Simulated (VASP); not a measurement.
Write the native input for VASP 6.6.1 that does the following.

```yaml
Task: single point
Functional: LDA
Potentials_or_basis: VASP PAW LDA potentials, release 64 (Ga_d, As)
Cutoff: 500 eV
k_mesh: 12 × 12 × 12
Occupations: gaussian, width 0.01 eV
Spin: no spin polarisation
Dipole_correction: no
Further_INCAR_settings: ALGO = Normal; EDIFF = 1e-06; NBANDS = 16
```

The structure of GaAs lies in POSCAR:

```
GaAs
1.0
    0.0000000000      2.8016260664      2.8016260664
    2.8016260664      0.0000000000      2.8016260664
    2.8016260664      2.8016260664      0.0000000000
Ga As
1 1
Direct
    0.0000000000      0.0000000000      0.0000000000
    0.2500000000      0.2500000000      0.2500000000
```

The input as run:

INCAR

```
SYSTEM = GaAs
PREC = Accurate
ENCUT = 500
EDIFF = 1E-6
ISMEAR = 0
SIGMA = 0.01
LREAL = .False.
LASPH = .True.
NELM = 120
ALGO = Normal
ISIF = 2
LWAVE = .False.
LCHARG = .False.
GGA = CA
NBANDS = 16
GGA_COMPAT = .False.
```

KPOINTS

```
Automatic mesh
0
Gamma
  12 12 12
  0 0 0
```

Potentials or basis: VASP PAW LDA potentials, release 64 (Ga_d, As).

The run is started by

```sh
$ cat potpaw_LDA.64/Ga_d/POTCAR potpaw_LDA.64/As/POTCAR > POTCAR
$ mpirun -np 1 vasp_std > vasp.out
```

Results of the run:

```
Pressure               : 0.3 GPa
Band gap on the k mesh : 0.54 eV
```

Caveat: semilocal functionals underestimate gaps, and a narrow one can read as zero.

It took 56 s on 1 thread of Intel(R) Xeon(R) Processor (Emerald Rapids), with other jobs on the host, peak memory 0.18 GiB.
